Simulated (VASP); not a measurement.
Crystal: Si4C3.

```xyz
7
Lattice="0.0000 3.6930 3.6930 3.6930 0.0000 3.6930 3.6930 3.6930 0.0000" Properties=species:S:1:pos:R:3 pbc="T T T"
Si    0.9909    0.9909    0.9909
Si    2.7021    2.7021    0.9909
Si    2.7021    0.9909    2.7021
Si    0.9909    2.7021    2.7021
C     0.0000    0.0000    0.0000
C     5.5396    5.5396    5.5396
C     3.6930    3.6930    3.6930
```

The cell was generated, and may not be a known phase.

```yaml
Program: VASP 6.6.1
Task: relaxation of cell and atoms
Functional: PBE
Potentials_or_basis: VASP PAW PBE potentials, release 64 (Si, C)
Cutoff: 600 eV
k_mesh: 4 × 4 × 4
Occupations: gaussian, width 0.2 eV
Spin: no spin polarisation
```

At the start: pressure 4.1 GPa; volume 14.39 Å³/atom.

How do energy, volume and symmetry change on relaxing?

Over 4 steps the energy falls by 91.5 meV/atom and the volume is 14.68 Å³/atom (+2.0 %); space group F-43m (No. 216, to 0.1 Å) before and after.

Step by step:
```
step  energy change (eV)  largest force (eV/Å)  pressure (GPa)  volume (Å³)
   1              0.0000                4.0686            4.09       100.74
   2              1.0010                7.0907            2.53       106.18
   3             -0.6402                0.1124           -0.24       102.84
   4             -0.6407                0.0019           -0.19       102.78
```

Final structure:
```
Si C
1.0
     0.00000    3.71782    3.71782
     3.71782    0.00000    3.71782
     3.71782    3.71782    0.00000
Si C
4 3
Direct
  0.14014 0.14014 0.14014
  0.14014 0.14014 0.57958
  0.14014 0.57958 0.14014
  0.57958 0.14014 0.14014
  0.00000 0.00000 0.00000
  0.75000 0.75000 0.75000
  0.50000 0.50000 0.50000
```

Caveat: the k points lie up to 0.37 Å⁻¹ apart in the final cell, too coarse for converged energies and pressures of a metal.

The PBE cell relaxation behind this (7 atoms in its input) took 96 s on one MPI rank of Intel Xeon (Emerald Rapids). Launch command: `mpirun -np 1 vasp_std > vasp.out`. The host was shared with other jobs, which can slow a run.
